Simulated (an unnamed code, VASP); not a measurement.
## One calculation of SnW, two programs

INCAR

```
PREC = Accurate ; ENCUT = 600
EDIFF = 1E-7 ; ISMEAR = 0
SIGMA = 0.1 ; LREAL = F
LASPH = T ; NELM = 80
ALGO = Fast ; ISIF = 3
LWAVE = F ; LCHARG = F
GGA = PE ; IBRION = 2
NSW = 90 ; EDIFFG = -0.04
```

Contents of KPOINTS:

```
Automatic mesh
0
Gamma
  6 6 6
```

File POSCAR:

```
SnW
1.0
    3.5791750600      0.0000000000      0.0000000000
    0.0000000000      3.5791750600      0.0000000000
    0.0000000000      0.0000000000      3.5791750600
Sn W
1 1
Direct
    0.5000000000      0.5000000000      0.5000000000
    0.0000000000      0.0000000000      0.0000000000
```

Input for the unnamed code:

```yaml
crystal:
  lattice:
    - [3.57917506, 0.0, 0.0]
    - [0.0, 3.57917506, 0.0]
    - [0.0, 0.0, 3.57917506]
  atoms:
    - { symbol: Sn, position: [0.5, 0.5, 0.5] }
    - { symbol: W, position: [0.0, 0.0, 0.0] }
basis:
  ecutwfc: 420
kpoints:
  mp_grid: { grid: [6, 6, 6] }
hamiltonian:
  xc: pbe
scf:
  occupations: { method: gaussian, width: 0.1 }
  lower_state_search: "off"
output:
  forces: true
  stress: true
  eigenvalues: true
relax:
  adjacent_minimum: "off"
  f_tol: 0.04
  max_steps: 70
  cell: { stress_tol: 0.4 }
```

Change from the starting cell: species swapped into the CaTl type (Pm-3m, No. 221).

Alike in both runs: task relaxation of cell and atoms; functional PBE; k mesh 6 × 6 × 6; occupations gaussian, width 0.1 eV; no spin polarisation.

```csv
,VASP,unnamed code
version,VASP 6.6.1,unnamed code
potentials or method,"VASP PAW PBE potentials, release 64 (Sn_d, W_sv), cutoff 600 eV","scalar-relativistic, plane waves, PAW"
valence electrons in the cell,28,28
```

```csv
,VASP,unnamed code,unnamed code less VASP
"gap on the k mesh at the Fermi level, each at its own relaxed structure (eV)",none,none,-
relaxed volume (Å³/atom),18.63,18.62,-0.014
relaxed cell length with the largest relative difference (Å),3.340,3.339,-0.0009
```

A gap of «none» marks a metal or a gap that the smearing closes.

Spin-orbit coupling is off throughout. Noted on VASP's run: the volume moved by over 15 %.

How long it took:

|  | unnamed code | VASP |
| --- | --- | --- |
| wall time | 5.3 s | not given |
| run on | 1 thread | 1 core |
| processor | Arm Neoverse V2 | AMD EPYC 7R13 |
| launch command | `dft run input.yaml --threads 1 --pin off --max-ram 2560MiB --backend cpu --events-out ev --progress --plain --runs-dir out` | `mpirun -np 1 vasp_std > vasp.out` |

Each run was timed once on a host shared with other jobs, which can slow it. The unnamed code's time covers its whole relaxation, of 6 steps. The unnamed code was a development build.
